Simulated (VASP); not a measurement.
Input of a VASP 6.6.1 run:

Contents of INCAR:

```
PREC = Accurate
ENCUT = 400
EDIFF = 1E-6
ISMEAR = -1
SIGMA = 0.01
LREAL = Auto
LASPH = T
NELM = 120
ALGO = Normal
ISIF = 2
LWAVE = F
LCHARG = F
GGA = PE
NELECT = 278.0
NBANDS = 159
GGA_COMPAT = F
```

Contents of KPOINTS:

```
Automatic mesh
0
Gamma
  2 2 2
  0.5 0.5 0.5
```

POSCAR

```
Ga14SnAs16
1.0
   -5.6649742000      5.6649742000     -5.6649742000
    5.6649742000      5.6649742000      5.6649742000
    5.6649742000     -5.6649742000     -5.6649742000
Sn Ga As
1 14 16
Direct
    0.0131328000      0.0122530900      0.0110815600
   -0.0016916900      0.2559181100      0.7376339000
   -0.0010045700      0.4868322700      0.5008941700
    0.0150497900      0.7604871500      0.2698615800
    0.2566239200     -0.0022468900      0.7376562300
    0.2534872200      0.4927430800      0.2499394600
    0.2563872600      0.7503047500      0.0013926600
    0.4876677700     -0.0020773300      0.5009016800
    0.4934558800      0.2528146700      0.2500137800
    0.5034242700      0.5025182900     -0.0112518300
    0.4992227400      0.7357242600      0.7487148100
    0.7610600500      0.0144026000      0.2698547100
    0.7512640600      0.2555125100      0.0014550100
    0.7364092200      0.4985380400      0.7486704800
    0.7468349100      0.7458709500      0.4949865800
    0.0032698000      0.0025614100      0.7374215700
    0.0308502400      0.2509761200      0.5010687600
    0.0042309000      0.5004573700      0.2541972100
    0.0009491300      0.7379604000      0.0030853300
    0.2519671000      0.0300783700      0.5010924100
    0.2650456800      0.2643368200      0.2961455400
    0.2525627300      0.4981272500     -0.0005468400
    0.2504679300      0.7477489400      0.7480628300
    0.5010641800      0.0034361300      0.2541798600
    0.4990657500      0.2517486700     -0.0004579500
    0.4709808100      0.4702702500      0.7199260400
    0.5005430500      0.7509202600      0.5015707200
    0.7388500000      0.0001221100      0.0030987700
    0.7483866500      0.2497268800      0.7480464600
    0.7518754500      0.4996340600      0.5015716700
    0.7518690800      0.7511938900      0.2481249400
```

Potentials or basis: VASP PAW PBE potentials, release 64 (Sn_d, Ga_d, As).

The run is started by

```bash
$ cat potpaw_PBE.64/Sn_d/POTCAR potpaw_PBE.64/Ga_d/POTCAR potpaw_PBE.64/As/POTCAR > POTCAR
$ mpirun -np 1 vasp_std > vasp.out
```

(1) What does it give for the largest force?

Results:

(1) 0.180 eV/Å.

Caveat: the cell carries a net charge on a neutralising background, which shifts energy and pressure.

The PBE single point behind this (31 atoms in its input) took 23 min on one MPI rank of Intel Xeon 8259CL. The host was shared with other jobs.
